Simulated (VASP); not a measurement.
# Rh6N in VASP: single point with PBE+D3(BJ)

Aim: the single point of Rh6N with PBE+D3(BJ).

All numbers are computed with VASP 6.6.1; they aren't measurements. Logs are shortened: lines on timing, memory, paths and dates and some standing lists are left out, and cuts for length are marked.

## 1. The cell of the first run

The cell holds a slab with vacuum, 14 atoms: a = 5.365 Å, b = 5.365 Å, c = 22.487 Å, α = 90.00°, β = 90.00°, γ = 90.00°.

## 2. Single point, PBE+D3(BJ)

INCAR reads:

```
PREC = Accurate
ENCUT = 520
EDIFF = 1E-6
ISMEAR = 0
SIGMA = 0.1
LREAL = F
LASPH = T
NELM = 120
ALGO = Normal
ISIF = 2
LWAVE = F
LCHARG = F
LDIPOL = T
IDIPOL = 3
DIPOL = 0.5 0.5 0.299
GGA = PE
IVDW = 12
NBANDS = 120
GGA_COMPAT = F
NELMDL = -8
```

KPOINTS reads:

```
regular mesh
0
Gamma
  5 5 1
```

POSCAR reads:

```
Rh6N
1.0
    5.3650160441      0.0000000000      0.0000000000
    0.0000000000      5.3650160441      0.0000000000
    0.0000000000      0.0000000000     22.4874012803
Rh N
12 2
Direct
    0.2500000000      0.2500000000      0.1778773790
    0.2500000000      0.7500000000      0.1778773790
    0.7500000000      0.2500000000      0.1778773790
    0.7500000000      0.7500000000      0.1778773790
    0.0000000000      0.0000000000      0.2598726471
    0.0000000000      0.5000000000      0.2598726471
    0.5000000000      0.0000000000      0.2598726471
    0.5000000000      0.5000000000      0.2598726471
    0.2500000000      0.2500000000      0.3418536977
    0.2500000000      0.7500000000      0.3418536977
    0.7500000000      0.2500000000      0.3418536977
    0.7500000000      0.7500000000      0.3418536977
    0.5000000000      0.5000000000      0.5063902733
    0.5000000000      0.5000000000      0.5553065525
```

Potentials or basis: VASP PAW PBE potentials, release 64 (Rh_sv_GW, N).

Run with:

```
$ cat potpaw_PBE.64/Rh_sv_GW/POTCAR potpaw_PBE.64/N/POTCAR > POTCAR
$ mpirun -np 1 vasp_std > vasp.out
```

OUTCAR:

```text
PREC = Accurate
   ENCUT = 520
   EDIFF = 1E-6
   ISMEAR = 0
   LREAL = F
   LASPH = T
   NELM = 120
   ISIF = 2
   GGA = PE
   IVDW = 12
   NELMDL = -8
 IVDW          = 12

 ion  position               nearest neighbor table
   1  0.250  0.250  0.178-   5 2.65   6 2.65   7 2.65   8 2.65
   2  0.250  0.750  0.178-   5 2.65   6 2.65   7 2.65   8 2.65
   3  0.750  0.250  0.178-   5 2.65   6 2.65   7 2.65   8 2.65
   4  0.750  0.750  0.178-   5 2.65   6 2.65   7 2.65   8 2.65
   5  0.000  0.000  0.260-   9 2.65  10 2.65  11 2.65  12 2.65   1 2.65   2 2.65   3 2.65   4 2.65
[... 7 lines left out ...]
   9  0.250  0.250  0.342-   5 2.65   6 2.65   7 2.65   8 2.65
  10  0.250  0.750  0.342-   5 2.65   6 2.65   7 2.65   8 2.65
  11  0.750  0.250  0.342-   5 2.65   6 2.65   7 2.65   8 2.65
  12  0.750  0.750  0.342-   5 2.65   6 2.65   7 2.65   8 2.65
  13  0.500  0.500  0.506-  14 1.10
  14  0.500  0.500  0.555-  13 1.10

  LATTYP: Found a simple tetragonal cell.
 ALAT       =     5.3650160441
 C/A-ratio  =     4.1914881699

  Lattice vectors:

 A1 = (   5.3650160441,   0.0000000000,   0.0000000000)
 A2 = (   0.0000000000,   5.3650160441,   0.0000000000)
 A3 = (   0.0000000000,   0.0000000000,  22.4874012803)

Analysis of symmetry for initial positions (statically):
=====================================================================
 Subroutine PRICEL returns:
 Original cell was already a primitive cell.

 Routine SETGRP: Setting up the symmetry group for a
 simple tetragonal supercell.

 Subroutine GETGRP returns: Found  8 space group operations
 (whereof  8 operations were pure point group operations)
 out of a pool of 16 trial point group operations.

The static configuration has the point symmetry C_4v.

Analysis of symmetry for dynamics (positions and initial velocities):
=====================================================================
 Subroutine PRICEL returns:
 Original cell was already a primitive cell.

 Routine SETGRP: Setting up the symmetry group for a
 simple tetragonal supercell.

 Subroutine GETGRP returns: Found  8 space group operations
 (whereof  8 operations were pure point group operations)
 out of a pool of 16 trial point group operations.

The dynamic configuration has the point symmetry C_4v.

 Subroutine INISYM returns: Found  8 space group operations
 (whereof  8 operations are pure point group operations),
 and found     1 'primitive' translations

----------------------------------------------------------------------------------------

                                     Primitive cell

  volume of cell :     647.2638

  direct lattice vectors                    reciprocal lattice vectors
     5.365016044  0.000000000  0.000000000     0.186392732  0.000000000  0.000000000
     0.000000000  5.365016044  0.000000000     0.000000000  0.186392732  0.000000000
     0.000000000  0.000000000 22.487401280     0.000000000  0.000000000  0.044469345

  length of vectors
     5.365016044  5.365016044 22.487401280     0.186392732  0.186392732  0.044469345

  position of ions in fractional coordinates (direct lattice)
     0.250000000  0.250000000  0.177877379
     0.250000000  0.750000000  0.177877379
     0.750000000  0.250000000  0.177877379
     0.750000000  0.750000000  0.177877379
     0.000000000  0.000000000  0.259872647
     0.000000000  0.500000000  0.259872647
     0.500000000  0.000000000  0.259872647
     0.500000000  0.500000000  0.259872647
     0.250000000  0.250000000  0.341853698
     0.250000000  0.750000000  0.341853698
     0.750000000  0.250000000  0.341853698
     0.750000000  0.750000000  0.341853698
     0.500000000  0.500000000  0.506390273
     0.500000000  0.500000000  0.555306552

  ion indices of the primitive-cell ions
   primitive index   ion index
                 1           1
                 2           2
                 3           3
                 4           4
                 5           5
                 6           6
                 7           7
                 8           8
                 9           9
                10          10
                11          11
                12          12
                13          13
                14          14

----------------------------------------------------------------------------------------

 KPOINTS: regular mesh

Automatic generation of k-mesh.
 Grid dimensions read from file:
 generate k-points for:    5    5    1

 Generating k-lattice:

  Cartesian coordinates                     Fractional coordinates (reciprocal lattice)
     0.037278546  0.000000000  0.000000000     0.200000000  0.000000000  0.000000000
     0.000000000  0.037278546  0.000000000     0.000000000  0.200000000  0.000000000
     0.000000000  0.000000000  0.044469345     0.000000000  0.000000000  1.000000000

  Length of vectors
     0.037278546  0.037278546  0.044469345

  Shift w.r.t. Gamma in fractional coordinates (k-lattice)
     0.000000000  0.000000000  0.000000000

 Subroutine IBZKPT returns following result:
 ===========================================

 Found      6 irreducible k-points:

 Following reciprocal coordinates:
            Coordinates               Weight
  0.000000  0.000000  0.000000      1.000000
  0.200000  0.000000  0.000000      4.000000
  0.400000  0.000000  0.000000      4.000000
  0.200000  0.200000  0.000000      4.000000
  0.400000  0.200000  0.000000      8.000000
  0.400000  0.400000  0.000000      4.000000
   k-points           NKPTS =      6   k-points in BZ     NKDIM =      6   number of bands    NBANDS=    120
   number of dos      NEDOS =    301   number of ions     NIONS =     14
   total plane-waves  NPLWV = 268800
   dimension x,y,z NGX =    40 NGY =   40 NGZ =  168
   dimension x,y,z NGXF=    80 NGYF=   80 NGZF=  336
   ions per type =              12   2
   NGX,Y,Z   is equivalent  to a cutoff of  12.39, 12.39, 12.42 a.u.
   NGXF,Y,Z  is equivalent  to a cutoff of  24.79, 24.79, 24.84 a.u.
 SYSTEM =  unknown system
   PREC   = accura    normal or accurate (medium, high low for compatibility)
   ISTART =      0    job   : 0-new  1-cont  2-samecut
   ICHARG =      2    charge: 1-file 2-atom 10-const
   ISPIN  =      1    spin polarized calculation?
   LNONCOLLINEAR =      F non collinear calculations
   LSORBIT =      F    spin-orbit coupling
   LASPH  =      T    aspherical Exc in radial PAW
   ENCUT  =  520.0 eV  38.22 Ry    6.18 a.u.   9.98  9.98 41.81*2*pi/ulx,y,z
   NELM   =    120;   NELMIN=  2; NELMDL= -8     # of ELM steps
   EDIFF  = 0.1E-05   stopping-criterion for ELM
   LREAL  =      F    real-space projection
   EDIFFG = 0.1E-04   stopping-criterion for IOM
   NSW    =      0    number of steps for IOM
   IBRION =     -1    ionic relax: 0-MD 1-quasi-New 2-CG
   NFREE  =      0    steps in history (QN), initial steepest desc. (CG)
   ISIF   =      2    stress and relaxation
   ISYM   =      2    0-nonsym 1-usesym 2-fastsym
   POTIM  = 0.5000    time-step for ionic-motion
   TEBEG  =    0.0;   TEEND  =   0.0 temperature during run
   PSTRESS=    0.0 pullay stress
   NELECT =     214.0000    total number of electrons
   NUPDOWN=      -1.0000    fix difference up-down
   EMIN   =  10.00;   EMAX   =-10.00  energy-range for DOS
   EFERMI =   0.00;   METHOD = LEGACY
   ISMEAR =     0;   SIGMA  =   0.10  broadening in eV -4-tet -1-fermi 0-gaus
   EFERMI_NEDOS =   21; number of points for ismear=-14 and -15
   IALGO  =     38    algorithm
   IMIX   =      4    mixing-type and parameters
     AMIX     =   0.40;   BMIX     =  1.00
     AMIX_MAG =   1.60;   BMIX_MAG =  1.00
  volume/ion in A,a.u.               =      46.23       312.00
  Fermi-wavevector in a.u.,A,eV,Ry     =   1.132015  2.139199 17.435305  1.281459
  Thomas-Fermi vector in A             =   2.268716
   LORBIT       =      0    0 simple, 1 ext, 2 COOP (PROOUT), +10 PAW based schemes
   GGA     = PE    functional components
   LHFCALC =     F    Hartree Fock is set to
   AEXX    =    0.0000 exact exchange contribution
   IVDW    =    12    specifies the selected vdW correction
   LEPSILON=     F    determine dielectric tensor
   LRPA    =     F    only Hartree local field effects (RPA)
 non-spin polarized calculation
 Gauss-broadening in eV      SIGMA  =   0.10
  energy-cutoff  :      520.00
  volume of cell :      647.26
 maximum number of plane-waves:     17455
 NGX is ok and might be reduce to    40

 dipolmoment           0.000000      0.000000      0.028232 electrons x Angstroem

 number of electron     213.9999936 magnetization

 dipolmoment           0.000000      0.000000     -0.009401 electrons x Angstroem

 Free energy of the ion-electron system (eV)
  ---------------------------------------------------
  ext. energy  EPLUGINS =         0.00000000
  ---------------------------------------------------
  free energy    TOTEN  =       -85.10215216 eV

  energy without entropy =      -85.00170117  energy(sigma->0) =      -85.05192667

 E-fermi :  -0.6058     XC(G=0):  -5.0245

 val. band max:       -0.6068029119   @ k =   0.4000   0.0000   0.0000
 cond. band min:      -0.6055215577   @ k =   0.2000   0.0000   0.0000
 fundamental gap:      0.0012813542
 Fermi energy:        -0.6057733229

 k-point     1 :       0.0000    0.0000    0.0000
  band No.  band energies     occupation
      1     -79.5358      2.00000
      2     -79.4921      2.00000
      3     -79.4882      2.00000
      4     -79.4515      2.00000
      5     -78.8722      2.00000
      6     -78.8656      2.00000
[... 721 lines left out ...]
    118       0.3873      0.00000
    119       1.2318      0.00000
 [bands above 119 left out]

------------------------ aborting loop because EDIFF is reached ----------------------------------------

 vacuum level on the upper side and lower side of the slab       (xc-potential included)        -0.267        -0.255

 Edisp (eV)   -4.92354

 E8    (eV) :    -2.3059

  FORCE on cell =-STRESS in cart. coord.  units (eV):
  Direction    XX          YY          ZZ          XY          YZ          ZX
  --------------------------------------------------------------------------------------
  -------------------------------------------------------------------------------------
  Total     -11.47187   -11.47187    -1.53653     0.00000    -0.00000     0.00000
  in kB     -28.39640   -28.39640    -3.80338     0.00000    -0.00000     0.00000
  external pressure =      -20.20 kB  Pullay stress =        0.00 kB

 VOLUME and BASIS-vectors are now :
 -----------------------------------------------------------------------------
  energy-cutoff  :      520.00
  volume of cell :      647.26
      direct lattice vectors                 reciprocal lattice vectors
     5.365016044  0.000000000  0.000000000     0.186392732  0.000000000  0.000000000
     0.000000000  5.365016044  0.000000000     0.000000000  0.186392732  0.000000000
     0.000000000  0.000000000 22.487401280     0.000000000  0.000000000  0.044469345

 POSITION                                       TOTAL-FORCE (eV/Angst)
 -----------------------------------------------------------------------------------
      1.34125      1.34125      4.00000        -0.001101     -0.001101      0.024571
      1.34125      4.02376      4.00000        -0.001101      0.001101      0.024571
      4.02376      1.34125      4.00000         0.001101     -0.001101      0.024571
      4.02376      4.02376      4.00000         0.001101      0.001101      0.024571
      0.00000      0.00000      5.84386         0.000000      0.000000     -0.000074
      0.00000      2.68251      5.84386         0.000000      0.000000     -0.004829
      2.68251      0.00000      5.84386         0.000000      0.000000     -0.004829
      2.68251      2.68251      5.84386         0.000000      0.000000      0.001276
      1.34125      1.34125      7.68740        -0.002795     -0.002795     -0.010551
      1.34125      4.02376      7.68740        -0.002795      0.002795     -0.010551
      4.02376      1.34125      7.68740         0.002795     -0.002795     -0.010551
      4.02376      4.02376      7.68740         0.002795      0.002795     -0.010551
      2.68251      2.68251     11.38740         0.000000      0.000000     -2.157300
      2.68251      2.68251     12.48740         0.000000      0.000000      2.109676
 -----------------------------------------------------------------------------------
    total drift:                                0.000000      0.000000     -0.001091

  FREE ENERGIE OF THE ION-ELECTRON SYSTEM (eV)
  ---------------------------------------------------
  free  energy   TOTEN  =       -90.0256875814 eV

  energy  without entropy=      -89.9252365850  energy(sigma->0) =      -89.97546208

 vacuum level on the upper side and lower side of the slab         4.083         4.083
```

Wall time 59 min (1 thread of Intel Xeon Platinum 8375C at 2.90GHz (Ice Lake), shared host); peak memory 0.81 GiB.

Results:

```
Free energy                : -90.0257 eV
Largest force              : 2.157 eV/Å
Band gap on the k mesh     : zero (bands 107 and 108 overlap by 0.71 eV)
Dispersion energy per atom : -0.352 eV
```

Forces in eV/Å, atoms in the order of the input:
```
Rh  -0.001 -0.001  0.025
Rh  -0.001  0.001  0.025
Rh   0.001 -0.001  0.025
Rh   0.001  0.001  0.025
Rh   0.000  0.000  0.000
Rh   0.000  0.000 -0.005
Rh   0.000  0.000 -0.005
Rh   0.000  0.000  0.001
Rh  -0.003 -0.003 -0.011
Rh  -0.003  0.003 -0.011
Rh   0.003 -0.003 -0.011
Rh   0.003  0.003 -0.011
N    0.000  0.000 -2.157
N    0.000  0.000  2.110
```

Caveat: the standard files for N, O and F lose accuracy on very short bonds.
